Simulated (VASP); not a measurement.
Crystal: B3As4.

```
B As
1.0
    -3.19163    3.19163    3.19163
     3.19163   -3.19163    3.19163
     3.19163    3.19163   -3.19163
B As
3 4
Direct
  0.00000 0.50000 0.50000
  0.50000 0.00000 0.50000
  0.50000 0.50000 0.00000
  0.50000 0.50000 0.50000
  0.00000 0.00000 0.50000
  0.00000 0.50000 0.00000
  0.50000 0.00000 0.00000
```

The cell was generated, and may not be a known phase.

- Program: VASP 6.6.1
- Task: relaxation of cell and atoms
- Functional: PBE
- Potentials or basis: VASP PAW PBE potentials, release 64 (B, As)
- Cutoff: 500 eV
- k mesh: 4 × 4 × 4
- Occupations: gaussian, width 0.2 eV
- Spin: no spin polarisation

At the start: pressure -14.3 GPa; volume 18.58 Å³/atom.

How do energy, volume and symmetry change on relaxing?

Over 3 steps the energy falls by 265.7 meV/atom and the volume is 14.06 Å³/atom (-24.3 %); space group Im-3m (No. 229, to 0.1 Å) before and after.

The path:
| step | energy change (eV) | largest force (eV/Å) | pressure (GPa) | volume (Å³) |
| --- | --- | --- | --- | --- |
| 1 | 0.0000 | 0.0000 | -14.26 | 130.05 |
| 2 | -1.8307 | 0.0000 | -2.87 | 101.35 |
| 3 | -1.8600 | 0.0000 | -0.24 | 98.41 |

Final structure:
```xyz
7
Lattice="-2.9084 2.9084 2.9084 2.9084 -2.9084 2.9084 2.9084 2.9084 -2.9084" Properties=species:S:1:pos:R:3 pbc="T T T"
B     2.9084    0.0000    0.0000
B     0.0000    2.9084    0.0000
B     0.0000    0.0000    2.9084
As    1.4542    1.4542    1.4542
As    1.4542    1.4542   -1.4542
As    1.4542   -1.4542    1.4542
As   -1.4542    1.4542    1.4542
```

Caveat: the volume moved by over 15 % at a fixed basis, so the end points are rough; an odd number of electrons without spin polarisation forces a metal; a magnetic or distorted state may lie lower.

The PBE cell relaxation behind this (7 atoms in its input) took 79 s of wall time on one MPI rank of Intel Xeon (Emerald Rapids). The command was `mpirun -np 1 vasp_std > vasp.out`. The host was shared with other jobs, which can slow a run.
